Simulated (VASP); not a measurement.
Runs of VASP 6.6.1 on Ir. The structure is that of space group P6_3/mmc (No. 194), or close to it. The cells are those of the table. This isn't the form of Ir at room conditions, which is fcc.

```csv
cell,gap on the mesh (eV),pressure (GPa)
"a = 2.829, b = 2.829, c = 4.221 Å, angles 90.0, 90.0, 120.0°, 2 atoms",none,-3.3
"a = 2.589, b = 2.589, c = 5.039 Å, angles 90.0, 90.0, 120.0°, 2 atoms",none,8.7
"a = 2.521, b = 2.521, c = 5.315 Å, angles 90.0, 90.0, 120.0°, 2 atoms",none,(b)
"a = 2.905, b = 2.905, c = 4.004 Å, angles 90.0, 90.0, 120.0°, 2 atoms",none,4.0
"a = 2.789, b = 2.789, c = 4.342 Å, angles 90.0, 90.0, 120.0°, 2 atoms",none,(a)
```

Alike in all rows: task single point; level r2SCAN; potentials or basis VASP PAW PBE potentials, release 64 (Ir); no spin polarisation; k mesh 24 × 24 × 12; cutoff (eV) 520; smearing gaussian 0.15 eV.

Problem. Estimate the missing entries.

Solution. (a) -5.6; (b) 26.4.

Caveats: the PAW data sets were made with another functional, which shifts forces and pressure a little; spin-orbit coupling is left out, which moves the levels of the heavy elements; the stress differs along the axes, from -11 to 13 GPa (at least some runs); the stress differs along the axes, from -36 to 31 GPa (at least some runs); the stress differs along the axes, from -37 to 58 GPa (at least some runs); the stress differs along the axes, from -10 to 32 GPa (at least some runs); the stress differs along the axes, from -10 to 3 GPa (at least some runs).

A k mesh can miss the band edges, and the runs leave out spin-orbit coupling on Ir.

A gap of «none» marks levels without a gap at the run's occupations.

Run times: 5 timed runs behind this (r2SCAN single point; inputs of 2 atoms) needed 13 to 14 min of wall time each (median 13 min), on one MPI rank of Intel Xeon 8259CL. Launch command: `mpirun -np 1 vasp_std > vasp.out`. The hosts were shared with other jobs, which can slow a run.
